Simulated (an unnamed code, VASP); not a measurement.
# InSbMoO6: VASP beside the unnamed code

```
In Sb Mo O
1.0
     5.15145    0.00000    0.00000
     0.00000    5.35464    0.00000
     0.00000    0.00000    8.96562
In Sb Mo O
2 2 2 12
Direct
  0.00000 0.50000 0.52238
  0.50000 0.00000 0.47762
  0.00000 0.00000 0.76807
  0.50000 0.50000 0.23193
  0.50000 0.50000 0.80581
  0.00000 0.00000 0.19419
  0.22036 0.18471 0.61262
  0.77964 0.81529 0.61262
  0.72036 0.31529 0.38738
  0.27964 0.68471 0.38738
  0.25056 0.68331 0.70339
  0.74944 0.31669 0.70339
  0.75056 0.81669 0.29661
  0.24944 0.18331 0.29661
  0.34465 0.29542 0.92311
  0.65535 0.70458 0.92311
  0.84465 0.20458 0.07689
  0.15535 0.79542 0.07689
```

Alike in both runs: functional PBEsol; k mesh 4 × 4 × 2; occupations gaussian, width 0.1 eV; no spin polarisation.

The unnamed code relaxed the structure, and its values are those at the end. VASP's run is a single point on that final structure, the one shown.

|  | VASP | unnamed code |
| --- | --- | --- |
| version | VASP 6.6.1 | unnamed code |
| potentials or method | VASP PAW PBE potentials, release 64 (In_d, Sb, Mo_sv, O) | scalar-relativistic, plane waves, PAW |
| plane-wave cutoff (eV) | 520 | 420 |
| valence electrons in the cell | 136 | 156 |

|  | VASP | unnamed code | unnamed code less VASP |
| --- | --- | --- | --- |
| gap on the k mesh at the Fermi level (eV) | 2.40 | 2.43 | +0.027 |
| least direct gap on the mesh (eV) | 2.69 | 2.71 | +0.020 |
| pressure (GPa) | 0.2 | 0.0 | -0.21 |
| rms of the force components (eV/Å) | 0.054 | 0.018 | -0.0362 |

VASP's potentials were made for PBE, not for PBEsol. VASP's potentials hold 136 valence electrons a cell and the unnamed code's 156, so a difference there can come from the potentials and not from the codes.

Spin-orbit coupling is off throughout.

Cost of the runs:

|  | VASP | unnamed code |
| --- | --- | --- |
| wall time | not given | 121 s |
| run on | 1 core | 4 threads |
| processor | Intel Xeon Platinum 8488C (Sapphire Rapids) | AMD EPYC (Zen 3) |
| launch command | `mpirun -np 1 vasp_std > vasp.out` | `dft run input.yaml --threads 4 --pin off --max-ram 10240MiB --backend cpu --events-out ev --progress --plain --runs-dir out` |

Each time is that of a single run on a host shared with other jobs, which can slow it. The unnamed code's time covers its whole relaxation, of 7 steps. The unnamed code was a development build. These times show the scale of the cost.
